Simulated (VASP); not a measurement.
# Si (a cell with a defect) in VASP: further runs

Si (a cell with a defect) is run at these levels: LDA; tasks: single point.

All numbers are computed with VASP 6.6.1; they aren't measurements. Logs are shortened: lines on timing, memory, paths and dates and some standing lists are left out, and cuts for length are marked.

**1. The cell of the first run**

The cell holds a defect, 17 atoms: a = 7.679 Å, b = 7.679 Å, c = 7.679 Å, α = 60.00°, β = 60.00°, γ = 60.00°.

**2. Single point, LDA**

The input, INCAR:

```
SYSTEM = Si
  PREC = Accurate
  ENCUT = 520
  EDIFF = 1E-7
  ISMEAR = -1
  SIGMA = 0.05
  LREAL = Auto
  LASPH = .TRUE.
  NELM = 80
  ALGO = Normal
  ISIF = 2
  LWAVE = .FALSE.
  LCHARG = .TRUE.
  GGA = CA
  LELF = .TRUE.
  LVHAR = .TRUE.
  NBANDS = 48
```

The input, KPOINTS:

```
regular mesh
0
G
  2 2 2
  0 0 0
```

The input, POSCAR:

```
Si
1.0
    0.0000000000      5.4300000000      5.4300000000
    5.4300000000      0.0000000000      5.4300000000
    5.4300000000      5.4300000000      0.0000000000
Si
17
Direct
    0.0198655617     -0.0058961326     -0.0066837937
    0.1326600368      0.1248977901      0.1233885820
   -0.0011320442      0.0111001842      0.4952755064
    0.1326469613      0.1248720074      0.6196314917
   -0.0014416206      0.4967252302      0.0094872928
    0.1322330571      0.6204564457      0.1239197974
   -0.0014399632      0.4967322284      0.4957734807
    0.0897126151      0.6380002762      0.6364221915
    0.5044500921      0.0039158379      0.0034909761
    0.6463812155      0.1184657459      0.1178491713
    0.5044697974      0.0038664825      0.4887044199
    0.6204427256      0.1451475138      0.6174810313
    0.5040460405      0.4893631676      0.0035307551
    0.6202862799      0.6179568140      0.1445737569
    0.4613802947      0.5134121547      0.5128475138
    0.6202798343      0.6179358195      0.6177258748
    0.6979551565      0.7680768877      0.7673102210
```

Potentials or basis: VASP PAW LDA potentials, release 64 (Si).

The run is started by

```bash
$ cat potpaw_LDA.64/Si/POTCAR > POTCAR
$ mpirun -np 1 vasp_std > vasp.out
```

OUTCAR:

```text
SYSTEM = Si
   PREC = Accurate
   ENCUT = 520
   EDIFF = 1E-7
   ISMEAR = -1
   LREAL = Auto
   LASPH = .TRUE.
   NELM = 80
   ISIF = 2
   GGA = CA

 ion  position               nearest neighbor table
   1  0.020  0.994  0.993-  10 2.34   2 2.34   6 2.34   4 2.34
   2  0.133  0.125  0.123-   9 2.33   5 2.33   3 2.33   1 2.34
   3  0.999  0.011  0.495-   2 2.33   4 2.33   8 2.35  12 2.37  17 2.96
   4  0.133  0.125  0.620-  11 2.33   7 2.33   3 2.33   1 2.34
   5  0.999  0.497  0.009-   6 2.33   2 2.33   8 2.35  14 2.37  17 2.96
   6  0.132  0.620  0.124-  13 2.33   5 2.33   7 2.33   1 2.34
   7  0.999  0.497  0.496-   6 2.33   4 2.33   8 2.35  16 2.37  17 2.96
   8  0.090  0.638  0.636-  15 2.33   5 2.35   7 2.35   3 2.35  17 2.46
   9  0.504  0.004  0.003-  10 2.33   2 2.33  14 2.42  12 2.42  17 2.58
  10  0.646  0.118  0.118-   9 2.33  11 2.33  13 2.33   1 2.34
  11  0.504  0.004  0.489-  10 2.33   4 2.33  16 2.42  12 2.42  17 2.58
  12  0.620  0.145  0.617-  15 2.32   3 2.37  17 2.39   9 2.42  11 2.42
  13  0.504  0.489  0.004-  10 2.33   6 2.33  16 2.42  14 2.42  17 2.59
  14  0.620  0.618  0.145-  15 2.32   5 2.37  17 2.39  13 2.42   9 2.42
  15  0.461  0.513  0.513-  14 2.32  12 2.32  16 2.32   8 2.33
  16  0.620  0.618  0.618-  15 2.32   7 2.37  17 2.39  13 2.42  11 2.42
  17  0.698  0.768  0.767-  12 2.39  14 2.39  16 2.39   8 2.46   9 2.58  11 2.58  13 2.59   5 2.96
                             7 2.96   3 2.96

  LATTYP: Found a face centered cubic cell.
 ALAT       =    10.8600000000

  Lattice vectors:

 A1 = (   0.0000000000,   5.4300000000,   5.4300000000)
 A2 = (   5.4300000000,   0.0000000000,   5.4300000000)
 A3 = (   5.4300000000,   5.4300000000,   0.0000000000)

Analysis of symmetry for initial positions (statically):
=====================================================================
 Subroutine PRICEL returns:
 Original cell was already a primitive cell.

 Routine SETGRP: Setting up the symmetry group for a
 face centered cubic supercell.

 Subroutine GETGRP returns: Found  1 space group operations
 (whereof  1 operations were pure point group operations)
 out of a pool of 48 trial point group operations.

The static configuration has the point symmetry C_1 .

Analysis of symmetry for dynamics (positions and initial velocities):
=====================================================================
 Subroutine PRICEL returns:
 Original cell was already a primitive cell.

 Routine SETGRP: Setting up the symmetry group for a
 face centered cubic supercell.

 Subroutine GETGRP returns: Found  1 space group operations
 (whereof  1 operations were pure point group operations)
 out of a pool of 48 trial point group operations.

The dynamic configuration has the point symmetry C_1 .

 Subroutine INISYM returns: Found  1 space group operations
 (whereof  1 operations are pure point group operations),
 and found     1 'primitive' translations

----------------------------------------------------------------------------------------

                                     Primitive cell

  volume of cell :     320.2060

  direct lattice vectors                    reciprocal lattice vectors
     0.000000000  5.430000000  5.430000000    -0.092081031  0.092081031  0.092081031
     5.430000000  0.000000000  5.430000000     0.092081031 -0.092081031  0.092081031
     5.430000000  5.430000000  0.000000000     0.092081031  0.092081031 -0.092081031

  length of vectors
     7.679179644  7.679179644  7.679179644     0.159489025  0.159489025  0.159489025

  position of ions in fractional coordinates (direct lattice)
     0.019865562  0.994103867  0.993316206
     0.132660037  0.124897790  0.123388582
     0.998867956  0.011100184  0.495275506
     0.132646961  0.124872007  0.619631492
     0.998558379  0.496725230  0.009487293
     0.132233057  0.620456446  0.123919797
[... 9 lines left out ...]
     0.620279834  0.617935819  0.617725875
     0.697955157  0.768076888  0.767310221

  ion indices of the primitive-cell ions
   primitive index   ion index
                 1           1
                 2           2
                 3           3
                 4           4
                 5           5
                 6           6
[... 9 lines left out ...]
                16          16
                17          17

----------------------------------------------------------------------------------------

 KPOINTS: regular mesh

Automatic generation of k-mesh.
 Grid dimensions read from file:
 generate k-points for:    2    2    2

 Generating k-lattice:

  Cartesian coordinates                     Fractional coordinates (reciprocal lattice)
    -0.046040516  0.046040516  0.046040516     0.500000000  0.000000000  0.000000000
     0.046040516 -0.046040516  0.046040516     0.000000000  0.500000000  0.000000000
     0.046040516  0.046040516 -0.046040516     0.000000000  0.000000000  0.500000000

  Length of vectors
     0.079744512  0.079744512  0.079744512

  Shift w.r.t. Gamma in fractional coordinates (k-lattice)
     0.000000000  0.000000000  0.000000000

 Subroutine IBZKPT returns following result:
 ===========================================

 Found      8 irreducible k-points:

 Following reciprocal coordinates:
            Coordinates               Weight
  0.000000  0.000000  0.000000      1.000000
  0.500000  0.000000  0.000000      1.000000
  0.000000  0.500000  0.000000      1.000000
  0.000000  0.000000  0.500000      1.000000
  0.500000  0.500000  0.500000      1.000000
  0.500000  0.500000  0.000000      1.000000
  0.000000  0.500000  0.500000      1.000000
  0.500000  0.000000  0.500000      1.000000
   k-points           NKPTS =      8   k-points in BZ     NKDIM =      8   number of bands    NBANDS=     48
   number of dos      NEDOS =    301   number of ions     NIONS =     17
   total plane-waves  NPLWV = 216000
   dimension x,y,z NGX =    60 NGY =   60 NGZ =   60
   dimension x,y,z NGXF=   120 NGYF=  120 NGZF=  120
   ions per type =              17
   NGX,Y,Z   is equivalent  to a cutoff of  12.99, 12.99, 12.99 a.u.
   NGXF,Y,Z  is equivalent  to a cutoff of  25.98, 25.98, 25.98 a.u.
 SYSTEM =  Si
   PREC   = accura    normal or accurate (medium, high low for compatibility)
   ISTART =      0    job   : 0-new  1-cont  2-samecut
   ICHARG =      2    charge: 1-file 2-atom 10-const
   ISPIN  =      1    spin polarized calculation?
   LNONCOLLINEAR =      F non collinear calculations
   LSORBIT =      F    spin-orbit coupling
   LASPH  =      T    aspherical Exc in radial PAW
   ENCUT  =  520.0 eV  38.22 Ry    6.18 a.u.  14.28 14.28 14.28*2*pi/ulx,y,z
   NELM   =     80;   NELMIN=  2; NELMDL= -5     # of ELM steps
   EDIFF  = 0.1E-06   stopping-criterion for ELM
   LREAL  =      T    real-space projection
   EDIFFG = 0.1E-05   stopping-criterion for IOM
   NSW    =      0    number of steps for IOM
   IBRION =     -1    ionic relax: 0-MD 1-quasi-New 2-CG
   NFREE  =      0    steps in history (QN), initial steepest desc. (CG)
   ISIF   =      2    stress and relaxation
   ISYM   =      2    0-nonsym 1-usesym 2-fastsym
   POTIM  = 0.5000    time-step for ionic-motion
   TEBEG  =    0.0;   TEEND  =   0.0 temperature during run
   PSTRESS=    0.0 pullay stress
   NELECT =      68.0000    total number of electrons
   NUPDOWN=      -1.0000    fix difference up-down
   EMIN   =  10.00;   EMAX   =-10.00  energy-range for DOS
   EFERMI =   0.00;   METHOD = LEGACY
   ISMEAR =    -1;   SIGMA  =   0.05  broadening in eV -4-tet -1-fermi 0-gaus
   EFERMI_NEDOS =   21; number of points for ismear=-14 and -15
   IALGO  =     38    algorithm
   IMIX   =      4    mixing-type and parameters
     AMIX     =   0.40;   BMIX     =  1.00
     AMIX_MAG =   1.60;   BMIX_MAG =  1.00
  volume/ion in A,a.u.               =      18.84       127.11
  Fermi-wavevector in a.u.,A,eV,Ry     =   0.976715  1.845724 12.979587  0.953973
  Thomas-Fermi vector in A             =   2.107356
   LORBIT       =      0    0 simple, 1 ext, 2 COOP (PROOUT), +10 PAW based schemes
   GGA     = CA    functional components
   LHFCALC =     F    Hartree Fock is set to
   AEXX    =    0.0000 exact exchange contribution
   IVDW    =     0    specifies the selected vdW correction
   LEPSILON=     F    determine dielectric tensor
   LRPA    =     F    only Hartree local field effects (RPA)
 non-spin polarized calculation
  energy-cutoff  :      520.00
  volume of cell :      320.21
 maximum number of plane-waves:      8646
 NGX is ok and might be reduce to    60

 number of electron      68.0000000 magnetization

 Free energy of the ion-electron system (eV)
  ---------------------------------------------------
  ext. energy  EPLUGINS =         0.00000000
  ---------------------------------------------------
  free energy    TOTEN  =       -97.46793610 eV

  energy without entropy =      -97.42118975  energy(sigma->0) =      -97.44456293

 E-fermi :   6.7488     XC(G=0):  -9.8546

 val. band max:        6.6527484828   @ k =   0.0000   0.0000   0.0000
 cond. band min:       6.7815507029   @ k =   0.5000   0.5000   0.0000
 fundamental gap:      0.1288022201
 Fermi energy:         6.7487933978

 k-point     1 :       0.0000    0.0000    0.0000
  band No.  band energies     occupation
      1      -6.3435      2.00000
      2      -3.8715      2.00000
      3      -3.6782      2.00000
      4      -3.6762      2.00000
      5      -3.5616      2.00000
      6      -2.7901      2.00000
[... 38 lines left out ...]
     45       8.1262      0.00000
     46       8.8358      0.00000

 k-point     2 :       0.5000    0.0000    0.0000
  band No.  band energies     occupation
      1      -5.9584      2.00000
      2      -4.9491      2.00000
      3      -3.5545      2.00000
      4      -3.4784      2.00000
      5      -3.4756      2.00000
      6      -3.0063      2.00000
[... 286 lines left out ...]
 k-point     8 :       0.5000    0.0000    0.5000
  band No.  band energies     occupation
      1      -5.8013      2.00000
      2      -4.7560      2.00000
      3      -4.0539      2.00000
      4      -3.9265      2.00000
      5      -3.8845      2.00000
      6      -3.6692      2.00000
[... 38 lines left out ...]
     45      10.0398      0.00000
     46      10.2092      0.00000
 [bands above 46 left out]

------------------------ aborting loop because EDIFF is reached ----------------------------------------

  FORCE on cell =-STRESS in cart. coord.  units (eV):
  Direction    XX          YY          ZZ          XY          YZ          ZX
  --------------------------------------------------------------------------------------
  -------------------------------------------------------------------------------------
  Total        2.9229441      2.9185134      2.9012927      0.3811680     -0.3968471      0.3869960
  in kB       14.6251928     14.6030237     14.5168584      1.9072056     -1.9856574      1.9363664
  external PRESSURE =      14.5816916 kB  Pullay stress =       0.0000000 kB

 VOLUME and BASIS-vectors are now :
 -----------------------------------------------------------------------------
  energy-cutoff  :      520.00
  volume of cell :      320.21
      direct lattice vectors                 reciprocal lattice vectors
     0.000000000  5.430000000  5.430000000    -0.092081031  0.092081031  0.092081031
     5.430000000  0.000000000  5.430000000     0.092081031 -0.092081031  0.092081031
     5.430000000  5.430000000  0.000000000     0.092081031  0.092081031 -0.092081031

 POSITION                                       TOTAL-FORCE (eV/Angst)
 -----------------------------------------------------------------------------------
     10.79169      5.50158      5.50585         0.040190     -0.042937     -0.037468
      1.34820      1.39034      1.39854         0.025563     -0.019231     -0.029924
      2.74962      8.11320      5.48413         0.001265      0.001007     -0.036832
      4.04265      4.08487      1.39833         0.018404     -0.024865     -0.027919
      2.74873      5.47369      8.11939        -0.002961     -0.028904     -0.002294
      4.04196      1.39091      4.08710         0.023817     -0.021658     -0.017897
[... 9 lines left out ...]
      6.70964      6.72237      6.72351         0.096613      0.013315      0.016401
      8.33715      7.95639      7.96055        -0.178405      0.172656      0.169159
 -----------------------------------------------------------------------------------
    total drift:                               -0.005087     -0.000274     -0.002036

  FREE ENERGIE OF THE ION-ELECTRON SYSTEM (eV)
  ---------------------------------------------------
  free  energy   TOTEN  =       -97.4679361029 eV

  energy  without entropy=      -97.4211897516  energy(sigma->0) =      -97.44456293
```

Wall time 98 s (1 thread of Intel Xeon 6975P-C (Granite Rapids), shared host); peak memory 0.37 GiB.

What came out:

```
Free energy            : -97.4679 eV
Pressure               : 1.5 GPa
Largest force          : 0.300 eV/Å
Band gap on the k mesh : zero (bands 34 and 35 overlap by 0.13 eV)
```

Forces on the atoms (eV/Å):
```
Si   0.040 -0.043 -0.037
Si   0.026 -0.019 -0.030
Si   0.001  0.001 -0.037
Si   0.018 -0.025 -0.028
Si  -0.003 -0.029 -0.002
Si   0.024 -0.022 -0.018
Si   0.027  0.003 -0.004
Si  -0.089  0.087  0.089
Si   0.027 -0.027 -0.022
Si   0.041 -0.040 -0.034
Si   0.029 -0.028 -0.023
Si  -0.014  0.013 -0.085
Si   0.020 -0.018 -0.026
Si  -0.012 -0.096  0.013
Si  -0.054  0.057  0.058
Si   0.097  0.013  0.016
Si  -0.178  0.173  0.169
```

Levels at points of the mesh, in eV from the Fermi level:
| k point | band 31 | band 32 | band 33 | band 34 | band 35 | band 36 | band 37 | band 38 |
| --- | --- | --- | --- | --- | --- | --- | --- | --- |
| (0.00, 0.00, 0.00) | -0.80 | -0.71 | -0.71 | -0.41 | -0.10 | -0.10 | 0.09 | 0.09 |
| (0.50, 0.00, 0.00) | -1.47 | -1.30 | -1.30 | -0.32 | 0.45 | 0.45 | 1.04 | 1.05 |
| (0.00, 0.50, 0.00) | -1.37 | -1.35 | -1.17 | -0.22 | 0.30 | 0.77 | 0.82 | 0.91 |
| (0.00, 0.00, 0.50) | -1.37 | -1.35 | -1.16 | -0.22 | 0.30 | 0.77 | 0.82 | 0.91 |
| (0.50, 0.50, 0.50) | -1.37 | -1.35 | -1.16 | -0.21 | 0.30 | 0.77 | 0.82 | 0.91 |
| (0.50, 0.50, 0.00) | -1.91 | -1.76 | -0.89 | 0.03 | 0.59 | 1.12 | 1.22 | 1.24 |
| (0.00, 0.50, 0.50) | -1.91 | -1.76 | -0.89 | 0.03 | 0.59 | 1.12 | 1.22 | 1.24 |
| (0.50, 0.00, 0.50) | -1.91 | -1.76 | -0.89 | 0.03 | 0.59 | 1.12 | 1.22 | 1.24 |

Caveat: the k points lie up to 0.50 Å⁻¹ apart.

**3. Single point, LDA**

The input, INCAR:

```
ALGO = Normal
EDIFF = 1E-7
ENCUT = 520
ISIF = 2
ISMEAR = -1
LASPH = T
LCHARG = F
LREAL = Auto
LWAVE = F
NBANDS = 48
NELM = 80
PREC = Accurate
SIGMA = 0.05
```

The input, KPOINTS:

```
k-points
0
Gamma
  2 2 2
```

The input, POSCAR:

```
Si
1.0
    0.0000000000      5.4300000000      5.4300000000
    5.4300000000      0.0000000000      5.4300000000
    5.4300000000      5.4300000000      0.0000000000
Si
17
Direct
    0.0306101289     -0.0095130755     -0.0103460405
    0.1379026703      0.1232258748      0.1211717311
   -0.0012237569      0.0171458564      0.4922657459
    0.1379340700      0.1232475138      0.6181169429
   -0.0020244936      0.4943388582      0.0148320442
    0.1373266114      0.6189544199      0.1221120626
   -0.0021129834      0.4943717311      0.4933632597
    0.0556380295      0.6499695212      0.6474328729
    0.5098304788      0.0014542357      0.0013783610
    0.6573064457      0.1147871087      0.1142057090
    0.5098837937      0.0012438306      0.4878399632
    0.6250139042      0.1601074586      0.6076015654
    0.5093408840      0.4884412523      0.0011534070
    0.6243639042      0.6078506446      0.1596403315
    0.4377025783      0.5209797422      0.5207583794
    0.6242695212      0.6078396869      0.6085035912
    0.6304037753      0.7909010129      0.7896973297
```

Potentials or basis: VASP PAW LDA potentials, release 64 (Si).

The run is started by

```bash
$ cat potpaw_LDA.64/Si/POTCAR > POTCAR
$ mpirun -np 1 vasp_std > vasp.out
```

It took 83 s on 1 thread of Intel Xeon 6975P-C (Granite Rapids), shared host; peak memory 0.37 GiB.

It converged, with:

| Property | Result |
| --- | --- |
| Free energy | -97.2966 eV |
| Pressure | 0.9 GPa |
| Largest force | 0.068 eV/Å |
| Band gap on the k mesh | zero (bands 34 and 35 overlap by 0.03 eV) |

Forces on the atoms (eV/Å):
```
Si   0.009 -0.008 -0.006
Si  -0.003 -0.002 -0.010
Si   0.004 -0.004 -0.007
Si   0.001  0.003 -0.010
Si  -0.002  0.010  0.004
Si   0.004 -0.005  0.005
Si  -0.011  0.003  0.004
Si  -0.002  0.001 -0.024
Si   0.006 -0.010 -0.002
Si   0.002 -0.004  0.001
Si   0.013 -0.004 -0.002
Si  -0.001  0.000  0.005
Si   0.007  0.000 -0.002
Si   0.002 -0.005  0.007
Si   0.013 -0.012 -0.007
Si   0.008 -0.002  0.012
Si  -0.047  0.038  0.031
```

Stress tensor (GPa, compression positive):
```
 0.93  0.48  0.48
 0.48  0.94 -0.49
 0.48 -0.49  0.91
```

Levels at points of the mesh, in eV from the Fermi level:
| k point | band 32 | band 33 | band 34 | band 35 | band 36 | band 37 |
| --- | --- | --- | --- | --- | --- | --- |
| (0.00, 0.00, 0.00) | -0.66 | -0.65 | -0.44 | -0.04 | -0.04 | 0.24 |
| (0.50, 0.00, 0.00) | -1.23 | -1.23 | -0.20 | 0.40 | 0.41 | 1.17 |
| (0.00, 0.50, 0.00) | -1.29 | -0.86 | -0.15 | 0.19 | 0.69 | 0.92 |
| (0.00, 0.00, 0.50) | -1.29 | -0.85 | -0.16 | 0.19 | 0.69 | 0.92 |
| (0.50, 0.50, 0.50) | -1.29 | -0.85 | -0.16 | 0.20 | 0.69 | 0.92 |
| (0.50, 0.50, 0.00) | -1.65 | -0.71 | -0.01 | 0.43 | 1.32 | 1.46 |
| (0.00, 0.50, 0.50) | -1.65 | -0.72 | -0.01 | 0.43 | 1.31 | 1.46 |
| (0.50, 0.00, 0.50) | -1.65 | -0.72 | -0.01 | 0.43 | 1.31 | 1.46 |

Caveat: the k points lie up to 0.50 Å⁻¹ apart.

The gap in the log of VASP goes by the Fermi energy; the results here count the filled bands.